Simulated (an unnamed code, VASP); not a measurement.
MnO in VASP and in the unnamed code

```
CELL_PARAMETERS angstrom
3.37170 0.00000 0.00000
-1.68585 2.91998 0.00000
0.00000 0.00000 5.38550
ATOMIC_POSITIONS crystal
Mn 0.65139 0.32060 0.50313
Mn 0.33732 0.67237 0.01206
O 0.66500 0.33927 0.87679
O 0.32086 0.65158 0.37275
```

Change from the starting cell: atoms moved at random, drawn with an rms of 0.05 Å.

Alike in both runs: task single point; functional PBEsol; k mesh 9 × 9 × 5; occupations fermi-dirac, width 0.05 eV; collinear spin.

```csv
,VASP,unnamed code
version,VASP 6.6.1,unnamed code
potentials or method,"VASP PAW PBE potentials, release 64 (Mn_pv, O)",unnamed-code PAW
plane-wave cutoff (eV),520,420
valence electrons in the cell,38,42
```

```tsv
	VASP	unnamed code	unnamed code less VASP
gap on the k mesh at the Fermi level (eV)	none	none	-
pressure (GPa)	1.1	-5.8	-6.96
traceless stress, the component that is largest in VASP (GPa)	4.19	-0.96	-5.149
rms of the force components (eV/Å)	0.391	0.173	-0.2180
net moment per atom (μB)	2.50	0.00	-2.495
size of the moment on the site where the two differ most (μB)	4.39	3.65	-0.736
```

The net moments are unlike, so the other rows may belong to different states. VASP's potentials were made for PBE, not for PBEsol. Site moments also hang on the region over which each program counts them. Atom by atom the forces differ by 0.349 eV/Å (rms over components). A gap of «none» marks a metal or a gap that the smearing closes. VASP's potentials hold 38 valence electrons a cell and the unnamed code's 42, so a difference there can come from the potentials and not from the codes.

Time and hardware:

- unnamed code: 78 s of wall time on 1 thread of an Intel Xeon at 2.3 GHz, started by `dft run input.yaml --threads 1 --pin off --max-ram 3584MiB --backend cpu --events-out ev --progress --plain --runs-dir out`.

Each run was timed once on a shared host, so it is rough. A run may also have computed things that aren't shown. The unnamed code was a development build. These times show the scale of the cost.
